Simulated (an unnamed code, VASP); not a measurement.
Al5Co3Ru2 in VASP and in the unnamed code

Contents of INCAR:

```
PREC = Accurate
ENCUT = 600
EDIFF = 1E-6
ISMEAR = 0
SIGMA = 0.1
LREAL = F
LASPH = T
NELM = 200
ALGO = Normal
ISIF = 2
LWAVE = F
LCHARG = F
ISPIN = 2
MAGMOM = 0 0 0 0 0 3 3 3 0 0
LORBIT = 11
LMAXMIX = 4
GGA = PE
NBANDS = 50
GGA_COMPAT = F
```

Contents of KPOINTS:

```
Automatic mesh
0
Gamma
  6 6 1
```

POSCAR

```
Al5Co3Ru2
1.0
    3.0090904900      0.0000000000      0.0000000000
    0.0000000000      3.0090904900      0.0000000000
    0.0000000000      0.0000000000     15.0454524700
Al Co Ru
5 3 2
Direct
    0.0000000000      0.0000000000      0.6000000000
    0.0000000000      0.0000000000      0.8000000000
    0.0000000000      0.0000000000      0.0000000000
    0.0000000000      0.0000000000      0.2000000000
    0.0000000000      0.0000000000      0.4000000000
    0.5000000000      0.5000000000      0.9000000000
    0.5000000000      0.5000000000      0.1000000000
    0.5000000000      0.5000000000      0.5000000000
    0.5000000000      0.5000000000      0.7000000000
    0.5000000000      0.5000000000      0.3000000000
```

Input for the unnamed code:

```yaml
crystal:
  lattice:
    - [3.00909049, 0.0, 0.0]
    - [0.0, 3.00909049, 0.0]
    - [0.0, 0.0, 15.04545247]
  atoms:
    - { symbol: Al, position: [0.0, 0.0, 0.6] }
    - { symbol: Al, position: [0.0, 0.0, 0.8] }
    - { symbol: Al, position: [0.0, 0.0, 0.0] }
    - { symbol: Al, position: [0.0, 0.0, 0.2] }
    - { symbol: Al, position: [0.0, 0.0, 0.4] }
    - { symbol: Co, position: [0.5, 0.5, 0.9], spin: 3.0 }
    - { symbol: Co, position: [0.5, 0.5, 0.1], spin: 3.0 }
    - { symbol: Co, position: [0.5, 0.5, 0.5], spin: 3.0 }
    - { symbol: Ru, position: [0.5, 0.5, 0.7] }
    - { symbol: Ru, position: [0.5, 0.5, 0.3] }
basis:
  ecutwfc: 420
kpoints:
  mp_grid: { grid: [6, 6, 1] }
hamiltonian:
  xc: pbe
scf:
  occupations: { method: gaussian, width: 0.1 }
  lower_state_search: "off"
output:
  forces: true
  stress: true
  eigenvalues: true
  populations: true
magnetization:
  spin_polarized: true
```

Alike in both runs: task single point; functional PBE; k mesh 6 × 6 × 1; occupations gaussian, width 0.1 eV; collinear spin.

|  | VASP | unnamed code |
| --- | --- | --- |
| version | VASP 6.6.1 | unnamed code |
| potentials or method | VASP PAW PBE potentials, release 64 (Al, Co, Ru_pv) | scalar-relativistic, plane waves, PAW |
| plane-wave cutoff (eV) | 600 | 420 |
| valence electrons in the cell | 70 | 98 |

|  | VASP | unnamed code | unnamed code less VASP |
| --- | --- | --- | --- |
| gap on the k mesh at the Fermi level (eV) | none | none | - |
| pressure (GPa) | -12.9 | -12.9 | +0.01 |
| traceless stress, the component that is largest in VASP (GPa) | -0.52 | -0.48 | +0.040 |
| rms of the force components (eV/Å) | 0.112 | 0.113 | +0.0011 |
| net moment per atom (μB) | 0.03 | 0.03 | +0.001 |
| size of the moment on the site where the two differ most (μB) | 0.07 | 0.08 | +0.009 |

Site moments also hang on the region over which each program counts them. Atom by atom the forces differ by 0.002 eV/Å (rms over components). A gap of «none» marks a metal or a gap that the smearing closes. With one functional, cell and mesh, what is left measures potentials, basis and numerics. VASP's potentials hold 70 valence electrons a cell and the unnamed code's 98, so a difference there can come from the potentials and not from the codes. The unnamed code's warnings: seeded moment not kept.

The k mesh is coarse, so the values compare programs but aren't converged.

Time and hardware:

|  | VASP | unnamed code |
| --- | --- | --- |
| wall time | not given | 27 s |
| run on | 1 core | 4 threads |
| processor | virtual AMD Turin | Intel Xeon at 2.5 GHz (Skylake/Cascade Lake) |
| launch command | `mpirun -np 1 vasp_std > vasp.out` | `dft run input.yaml --threads 4 --pin off --max-ram 8192MiB --backend cpu --events-out ev --progress --plain --runs-dir out` |

Each run was timed once on a shared host, so it is rough. A time includes anything else that the run computed. The unnamed code was a development build.
